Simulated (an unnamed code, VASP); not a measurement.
Two plane-wave programs on SiGe3Ru

```
Si Ge Ru
1.0
     4.16598    0.00000    0.00000
     0.00000    4.16598    0.00000
     0.00000    0.00000    5.71109
Si Ge Ru
1 3 1
Direct
  0.00000 0.00000 0.12912
  0.00000 0.50000 0.44527
  0.50000 0.00000 0.44527
  0.50000 0.50000 0.08675
  0.50000 0.50000 0.66618
```

Change from the starting cell: species swapped into the PrBPt3 type (P4mm, No. 99).

Alike in both runs: functional PBE; k mesh 4 × 4 × 4; occupations gaussian, width 0.1 eV; no spin polarisation.

The unnamed code relaxed the structure, and its values are those at the end. VASP's run is a single point on that final structure, the one shown.

|  | VASP | unnamed code |
| --- | --- | --- |
| version | VASP 6.6.1 | unnamed code |
| potentials or method | VASP PAW PBE potentials, release 64 (Si, Ge_d, Ru_pv) | scalar-relativistic, plane waves, PAW |
| plane-wave cutoff (eV) | 520 | 420 |
| valence electrons in the cell | 60 | 62 |

The unnamed code gave:

* gap on the k mesh at the Fermi level (eV): none
* pressure (GPa): 0.1
* rms of the force components (eV/Å): 0.010

Which values does VASP return?

gap on the k mesh at the Fermi level (eV): none; pressure (GPa): 0.2; rms of the force components (eV/Å): 0.009.

A gap of «none» marks a metal or a gap that the smearing closes. VASP's potentials hold 60 valence electrons a cell and the unnamed code's 62, so a difference there can come from the potentials and not from the codes.

The k mesh is coarse, so the values compare programs but aren't converged.

Time and hardware:

|  | unnamed code | VASP |
| --- | --- | --- |
| wall time | 167 s | not given |
| run on | 1 thread | 1 core |
| processor | Intel Xeon at 2.5 GHz (Skylake/Cascade Lake) | Intel Xeon Platinum 8559C (Emerald Rapids) |
| launch command | `dft run input.yaml --threads 1 --pin off --max-ram 2560MiB --backend cpu --events-out ev --progress --plain --runs-dir out` | `mpirun -np 1 vasp_std > vasp.out` |

Each run was timed once on a host shared with other jobs, which can slow it. The unnamed code's time covers its whole relaxation, of 13 steps. The unnamed code was a development build.
